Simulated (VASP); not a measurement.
# Lu (P6_3/mmc) in VASP: a series of runs

Runs on Lu. Level: RPBE. Tasks: single point.

Program: VASP 6.6.1. These are calculated values, not measurements. Logs are shortened: lines on timing, memory, paths and dates and some standing lists are left out, and cuts for length are marked.

### Step 1. The cell of the first run

Symmetry: P6_3/mmc, No. 194, hexagonal system. Conventional cell: a = 3.508 Å, b = 3.508 Å, c = 5.504 Å, α = 90.00°, β = 90.00°, γ = 120.00°. Lu (site symmetry -6m2) has 12 Lu at 3.42 to 3.51 Å within 4.5 Å.

### Step 2. Single point, RPBE (29.33 Å³/atom)

INCAR reads:

```
SYSTEM = Lu
PREC = Accurate
ENCUT = 520
EDIFF = 1E-6
ISMEAR = -1
SIGMA = 0.1
LREAL = .False.
LASPH = .True.
NELM = 60
ALGO = Normal
ISIF = 2
LWAVE = .False.
LCHARG = .True.
GGA = RP
LELF = .True.
LVHAR = .True.
NBANDS = 32
```

KPOINTS reads:

```
regular mesh
0
Gamma
  17 17 9
  0 0 0
```

POSCAR reads:

```
Lu
1.0
    3.5080793061      0.0000000000      0.0000000000
   -1.7540396531      3.0380857976      0.0000000000
    0.0000000000      0.0000000000      5.5039039747
Lu
2
Direct
    0.3333333333      0.6666666667      0.2500000000
    0.6666666667      0.3333333333      0.7500000000
```

Potentials or basis: VASP PAW PBE potentials, release 64 (Lu).

Run with:

```bash
> cat potpaw_PBE.64/Lu/POTCAR > POTCAR
> mpirun -np 1 vasp_std > vasp.out
```

OUTCAR:

```text
SYSTEM = Lu
   PREC = Accurate
   ENCUT = 520
   EDIFF = 1E-6
   ISMEAR = -1
   LREAL = .False.
   LASPH = .True.
   NELM = 60
   ISIF = 2
   GGA = RP

 ion  position               nearest neighbor table
   1  0.333  0.667  0.250-   2 3.42   2 3.42   2 3.42   2 3.42   2 3.42   2 3.42
   2  0.667  0.333  0.750-   1 3.42   1 3.42   1 3.42   1 3.42   1 3.42   1 3.42

  LATTYP: Found a hexagonal cell.
 ALAT       =     3.5080793061
 C/A-ratio  =     1.5689223345

  Lattice vectors:

 A1 = (   3.5080793061,   0.0000000000,   0.0000000000)
 A2 = (  -1.7540396531,   3.0380857976,   0.0000000000)
 A3 = (   0.0000000000,   0.0000000000,   5.5039039747)

Analysis of symmetry for initial positions (statically):
=====================================================================
 Subroutine PRICEL returns:
 Original cell was already a primitive cell.

 Routine SETGRP: Setting up the symmetry group for a
 hexagonal supercell.

 Subroutine GETGRP returns: Found 24 space group operations
 (whereof 12 operations were pure point group operations)
 out of a pool of 24 trial point group operations.

The static configuration has the point symmetry D_3d.
 The point group associated with its full space group is D_6h.

Analysis of symmetry for dynamics (positions and initial velocities):
=====================================================================
 Subroutine PRICEL returns:
 Original cell was already a primitive cell.

 Routine SETGRP: Setting up the symmetry group for a
 hexagonal supercell.

 Subroutine GETGRP returns: Found 24 space group operations
 (whereof 12 operations were pure point group operations)
 out of a pool of 24 trial point group operations.

The dynamic configuration has the point symmetry D_3d.
 The point group associated with its full space group is D_6h.

 Subroutine INISYM returns: Found 24 space group operations
 (whereof 12 operations are pure point group operations),
 and found     1 'primitive' translations

----------------------------------------------------------------------------------------

                                     Primitive cell

  volume of cell :      58.6598

  direct lattice vectors                    reciprocal lattice vectors
     3.508079306  0.000000000  0.000000000     0.285056269  0.164577314  0.000000000
    -1.754039653  3.038085798  0.000000000     0.000000000  0.329154628  0.000000000
     0.000000000  0.000000000  5.503903975     0.000000000  0.000000000  0.181689216

  length of vectors
     3.508079306  3.508079306  5.503903975     0.329154628  0.329154628  0.181689216

  position of ions in fractional coordinates (direct lattice)
     0.333333333  0.666666667  0.250000000
     0.666666667  0.333333333  0.750000000

  ion indices of the primitive-cell ions
   primitive index   ion index
                 1           1
                 2           2

----------------------------------------------------------------------------------------

 KPOINTS: regular mesh

Automatic generation of k-mesh.
 Grid dimensions read from file:
 generate k-points for:   17   17    9

 Generating k-lattice:

  Cartesian coordinates                     Fractional coordinates (reciprocal lattice)
     0.016768016  0.009681018  0.000000000     0.058823529 -0.000000000  0.000000000
     0.000000000  0.019362037  0.000000000     0.000000000  0.058823529  0.000000000
     0.000000000  0.000000000  0.020187691     0.000000000  0.000000000  0.111111111

  Length of vectors
     0.019362037  0.019362037  0.020187691

  Shift w.r.t. Gamma in fractional coordinates (k-lattice)
     0.000000000  0.000000000  0.000000000

 Subroutine IBZKPT returns following result:
 ===========================================

 Found    165 irreducible k-points:

 Following reciprocal coordinates:
            Coordinates               Weight
  0.000000  0.000000  0.000000      1.000000
  0.058824  0.000000  0.000000      6.000000
  0.117647  0.000000  0.000000      6.000000
  0.176471  0.000000  0.000000      6.000000
  0.235294  0.000000  0.000000      6.000000
  0.294118  0.000000  0.000000      6.000000
[... 16 lines left out ...]
  0.411765  0.117647  0.000000     12.000000
  0.176471  0.176471  0.000000      6.000000
 [... further k-points ...]
   k-points           NKPTS =    165   k-points in BZ     NKDIM =    165   number of bands    NBANDS=     32
   number of dos      NEDOS =    301   number of ions     NIONS =      2
   total plane-waves  NPLWV =  32928
   dimension x,y,z NGX =    28 NGY =   28 NGZ =   42
   dimension x,y,z NGXF=    56 NGYF=   56 NGZF=   84
   ions per type =               2
   NGX,Y,Z   is equivalent  to a cutoff of  13.27, 13.27, 12.69 a.u.
   NGXF,Y,Z  is equivalent  to a cutoff of  26.54, 26.54, 25.37 a.u.
 SYSTEM =  Lu
   PREC   = accura    normal or accurate (medium, high low for compatibility)
   ISTART =      0    job   : 0-new  1-cont  2-samecut
   ICHARG =      2    charge: 1-file 2-atom 10-const
   ISPIN  =      1    spin polarized calculation?
   LNONCOLLINEAR =      F non collinear calculations
   LSORBIT =      F    spin-orbit coupling
   LASPH  =      T    aspherical Exc in radial PAW
   ENCUT  =  520.0 eV  38.22 Ry    6.18 a.u.   6.52  6.52 10.23*2*pi/ulx,y,z
   NELM   =     60;   NELMIN=  2; NELMDL= -5     # of ELM steps
   EDIFF  = 0.1E-05   stopping-criterion for ELM
   LREAL  =      F    real-space projection
   EDIFFG = 0.1E-04   stopping-criterion for IOM
   NSW    =      0    number of steps for IOM
   IBRION =     -1    ionic relax: 0-MD 1-quasi-New 2-CG
   NFREE  =      0    steps in history (QN), initial steepest desc. (CG)
   ISIF   =      2    stress and relaxation
   ISYM   =      2    0-nonsym 1-usesym 2-fastsym
   POTIM  = 0.5000    time-step for ionic-motion
   TEBEG  =    0.0;   TEEND  =   0.0 temperature during run
   PSTRESS=    0.0 pullay stress
   NELECT =      50.0000    total number of electrons
   NUPDOWN=      -1.0000    fix difference up-down
   EMIN   =  10.00;   EMAX   =-10.00  energy-range for DOS
   EFERMI =   0.00;   METHOD = LEGACY
   ISMEAR =    -1;   SIGMA  =   0.10  broadening in eV -4-tet -1-fermi 0-gaus
   EFERMI_NEDOS =   21; number of points for ismear=-14 and -15
   IALGO  =     38    algorithm
   IMIX   =      4    mixing-type and parameters
     AMIX     =   0.40;   BMIX     =  1.00
     AMIX_MAG =   1.60;   BMIX_MAG =  1.00
  volume/ion in A,a.u.               =      29.33       197.93
  Fermi-wavevector in a.u.,A,eV,Ry     =   1.552213  2.933258 32.781417  2.409366
  Thomas-Fermi vector in A             =   2.656621
   LORBIT       =      0    0 simple, 1 ext, 2 COOP (PROOUT), +10 PAW based schemes
   GGA     = RP    functional components
   LHFCALC =     F    Hartree Fock is set to
   AEXX    =    0.0000 exact exchange contribution
   IVDW    =     0    specifies the selected vdW correction
   LEPSILON=     F    determine dielectric tensor
   LRPA    =     F    only Hartree local field effects (RPA)
 non-spin polarized calculation
  energy-cutoff  :      520.00
  volume of cell :       58.66
 maximum number of plane-waves:      1628
 NGX is ok and might be reduce to    28

 number of electron      49.9999991 magnetization

 Free energy of the ion-electron system (eV)
  ---------------------------------------------------
  ext. energy  EPLUGINS =         0.00000000
  ---------------------------------------------------
  free energy    TOTEN  =        -8.41993460 eV

  energy without entropy =       -8.31113407  energy(sigma->0) =       -8.36553434

 E-fermi :   2.3062     XC(G=0): -10.4833

 val. band max:        2.3032734152   @ k =   0.3529   0.0000   0.0000
 cond. band min:       2.3228779219   @ k =   0.2353   0.2353   0.3333
 fundamental gap:      0.0196045067
 Fermi energy:         2.3061771828

 k-point     1 :       0.0000    0.0000    0.0000
  band No.  band energies     occupation
      1     -53.9401      2.00000
      2     -53.9064      2.00000
      3     -24.8631      2.00000
      4     -24.4456      2.00000
      5     -24.4456      2.00000
      6     -24.3653      2.00000
[... 24 lines left out ...]
     31       5.8123      0.00000
     32       5.8123      0.00000

 k-point     2 :       0.0588    0.0000    0.0000
  band No.  band energies     occupation
      1     -53.9393      2.00000
      2     -53.9062      2.00000
      3     -24.8577      2.00000
      4     -24.4564      2.00000
      5     -24.4494      2.00000
      6     -24.3768      2.00000
[... 24 lines left out ...]
     31       5.6814      0.00000
     32       5.7234      0.00000

 k-point     3 :       0.1176    0.0000    0.0000
  band No.  band energies     occupation
      1     -53.9370      2.00000
      2     -53.9054      2.00000
      3     -24.8420      2.00000
      4     -24.4874      2.00000
      5     -24.4599      2.00000
      6     -24.4093      2.00000
[... 24 lines left out ...]
     31       5.4986      0.00000
     32       5.5714      0.00000

 k-point     4 :       0.1765    0.0000    0.0000
  band No.  band energies     occupation
      1     -53.9335      2.00000
      2     -53.9044      2.00000
      3     -24.8170      2.00000
      4     -24.5345      2.00000
      5     -24.4754      2.00000
      6     -24.4577      2.00000
[... 24 lines left out ...]
     31       5.7449      0.00000
     32       5.9350      0.00000

 k-point     5 :       0.2353    0.0000    0.0000
  band No.  band energies     occupation
      1     -53.9292      2.00000
      2     -53.9033      2.00000
      3     -24.7844      2.00000
      4     -24.5915      2.00000
      5     -24.5145      2.00000
      6     -24.4936      2.00000
[... 584 lines left out ...]
     31       7.3210      0.00000
     32       8.0757      0.00000

 k-point    22 :       0.3529    0.1176    0.0000
  band No.  band energies     occupation
      1     -53.9147      2.00000
      2     -53.9020      2.00000
      3     -24.7337      2.00000
      4     -24.6600      2.00000
      5     -24.6552      2.00000
      6     -24.5569      2.00000
[... 24 lines left out ...]
     31       7.8521      0.00000
     32       8.7086      0.00000

 k-point    23 :       0.4118    0.1176    0.0000
  band No.  band energies     occupation
      1     -53.9124      2.00000
      2     -53.9024      2.00000
      3     -24.7537      2.00000
      4     -24.6675      2.00000
      5     -24.6358      2.00000
      6     -24.5679      2.00000
[... 24 lines left out ...]
     31       8.2357      0.00000
     32       8.8680      0.00000

 k-point    24 :       0.1765    0.1765    0.0000
  band No.  band energies     occupation
      1     -53.9233      2.00000
      2     -53.9022      2.00000
      3     -24.7378      2.00000
      4     -24.6212      2.00000
      5     -24.6161      2.00000
      6     -24.5001      2.00000
[... 24 lines left out ...]
     31       6.6045      0.00000
     32       7.4297      0.00000

 [... further k-points ...]

------------------------ aborting loop because EDIFF is reached ----------------------------------------

  FORCE on cell =-STRESS in cart. coord.  units (eV):
  Direction    XX          YY          ZZ          XY          YZ          ZX
  --------------------------------------------------------------------------------------
  -------------------------------------------------------------------------------------
  Total        0.7092415      0.7092415      0.6687465     -0.0000000      0.0000000      0.0000000
  in kB       19.3715537     19.3715537     18.2655108     -0.0000000      0.0000000      0.0000000
  external PRESSURE =      19.0028727 kB  Pullay stress =       0.0000000 kB

 VOLUME and BASIS-vectors are now :
 -----------------------------------------------------------------------------
  energy-cutoff  :      520.00
  volume of cell :       58.66
      direct lattice vectors                 reciprocal lattice vectors
     3.508079306  0.000000000  0.000000000     0.285056269  0.164577314  0.000000000
    -1.754039653  3.038085798  0.000000000     0.000000000  0.329154628  0.000000000
     0.000000000  0.000000000  5.503903975     0.000000000  0.000000000  0.181689216

 POSITION                                       TOTAL-FORCE (eV/Angst)
 -----------------------------------------------------------------------------------
     -0.00000      2.02539      1.37598         0.000000      0.000000      0.000000
      1.75404      1.01270      4.12793        -0.000000     -0.000000      0.000000
 -----------------------------------------------------------------------------------
    total drift:                               -0.000000      0.000000     -0.000000

  FREE ENERGIE OF THE ION-ELECTRON SYSTEM (eV)
  ---------------------------------------------------
  free  energy   TOTEN  =        -8.4199346022 eV

  energy  without entropy=       -8.3111340723  energy(sigma->0) =       -8.36553434
```

Run time: 5.3 min. Hardware: 1 thread of Intel Xeon Platinum 8259CL at 2.50GHz (Skylake/Cascade Lake), shared host; peak memory 0.37 GiB.

Results:

```yaml
Free_energy: -8.4199 eV
Pressure: 1.9 GPa
Band_gap_on_the_k_mesh: zero (bands 25 and 26 overlap by 1.65 eV)
```

Caveat: the PAW data sets were made with another functional, which shifts forces and pressure a little; spin-orbit coupling is left out, which moves the levels of the heavy elements.

### Step 3. Single point, RPBE

This run uses another cell than the first one, of 30.55 Å³/atom.

INCAR reads:

```
SYSTEM = Lu
  PREC = Accurate
  ENCUT = 520
  EDIFF = 1E-6
  ISMEAR = -1
  SIGMA = 0.1
  LREAL = .False.
  LASPH = .True.
  NELM = 80
  ALGO = Normal
  ISIF = 2
  LWAVE = .False.
  LCHARG = .True.
  GGA = RP
  LELF = .True.
  LVHAR = .True.
  NBANDS = 32
```

KPOINTS is that of step 2.

POSCAR reads:

```
Lu
1.0
    3.5561411594      0.0000000000      0.0000000000
   -1.7780705797      3.0797085835      0.0000000000
    0.0000000000      0.0000000000      5.5793092897
Lu
2
Direct
    0.3333333333      0.6666666667      0.2500000000
    0.6666666667      0.3333333333      0.7500000000
```

Potentials or basis: VASP PAW PBE potentials, release 64 (Lu).

Run with:

```bash
> cat potpaw_PBE.64/Lu/POTCAR > POTCAR
> mpirun -np 1 vasp_std > vasp.out
```

It took 5.1 min on 1 thread of Intel Xeon Platinum 8259CL at 2.50GHz (Skylake/Cascade Lake), shared host; peak memory 0.38 GiB.

Results (log left out):

* Free energy: -8.4361 eV
* Pressure: 0.1 GPa
* Band gap on the k mesh: zero (bands 25 and 26 overlap by 1.56 eV)

Levels at points of the mesh, in eV from the Fermi level:
| k point | band 22 | band 23 | band 24 | band 25 | band 26 | band 27 | band 28 | band 29 |
| --- | --- | --- | --- | --- | --- | --- | --- | --- |
| (0.00, 0.00, 0.00) | -4.95 | -4.95 | -2.30 | 0.46 | 2.20 | 2.20 | 2.56 | 2.89 |

Caveat: the PAW data sets were made with another functional, which shifts forces and pressure a little; spin-orbit coupling is left out, which moves the levels of the heavy elements.

### Step 4. Single point, RPBE (31.77 Å³/atom)

This run uses another cell than the first one, of 31.77 Å³/atom.

INCAR reads:

```
SYSTEM = Lu
PREC = Accurate
ENCUT = 520
EDIFF = 1E-6
ISMEAR = -1
SIGMA = 0.1
LREAL = .FALSE.
LASPH = .TRUE.
NELM = 100
ALGO = Normal
ISIF = 2
LWAVE = .FALSE.
LCHARG = .FALSE.
GGA = RP
NBANDS = 32
```

KPOINTS reads:

```
Automatic mesh
0
G
  17 17 9
  0 0 0
```

POSCAR reads:

```
Lu
1.0
    3.6029378569      0.0000000000      0.0000000000
   -1.8014689285      3.1202357124      0.0000000000
    0.0000000000      0.0000000000      5.6527296737
Lu
2
Direct
    0.3333333333      0.6666666667      0.2500000000
    0.6666666667      0.3333333333      0.7500000000
```

Run with:

```bash
> cat potpaw_PBE.64/Lu/POTCAR > POTCAR
> mpirun -np 1 vasp_std > vasp.out
```

Run time: 5.7 min. Hardware: 1 thread of Intel Xeon Platinum 8259CL at 2.50GHz (Skylake/Cascade Lake), shared host; peak memory 0.39 GiB.

It converged, with:

```yaml
Free_energy: -8.4262 eV
Pressure: -1.5 GPa
Band_gap_on_the_k_mesh: zero (bands 25 and 26 overlap by 1.50 eV)
```

Stress tensor (GPa, compression positive):
```
-1.55  0.00  0.00
 0.00 -1.55  0.00
 0.00  0.00 -1.42
```

Levels at points of the mesh, in eV from the Fermi level:
```csv
k point,band 22,band 23,band 24,band 25,band 26,band 27,band 28,band 29
"(0.00, 0.00, 0.00)",-5.04,-5.03,-2.24,0.37,2.16,2.16,2.51,2.82
```

Caveat: the PAW data sets were made with another functional, which shifts forces and pressure a little; spin-orbit coupling is left out, which moves the levels of the heavy elements.

### Step 5. Overview

| cell | gap on the mesh (eV) | pressure (GPa) |
| --- | --- | --- |
| a = 3.508, b = 3.508, c = 5.504 Å, angles 90.0, 90.0, 120.0°, 2 atoms | none | 1.9 |
| a = 3.556, b = 3.556, c = 5.579 Å, angles 90.0, 90.0, 120.0°, 2 atoms | none | 0.1 |
| a = 3.603, b = 3.603, c = 5.653 Å, angles 90.0, 90.0, 120.0°, 2 atoms | none | -1.5 |

Alike in all rows: task single point; level RPBE; potentials or basis VASP PAW PBE potentials, release 64 (Lu); no spin polarisation; k mesh 17 × 17 × 9; cutoff (eV) 520; smearing fermi-dirac 0.1 eV.

Caveats: the PAW data sets were made with another functional, which shifts forces and pressure a little; spin-orbit coupling is left out, which moves the levels of the heavy elements.

Total energies depend on the potentials used, so only differences within one code and one set of settings carry meaning.
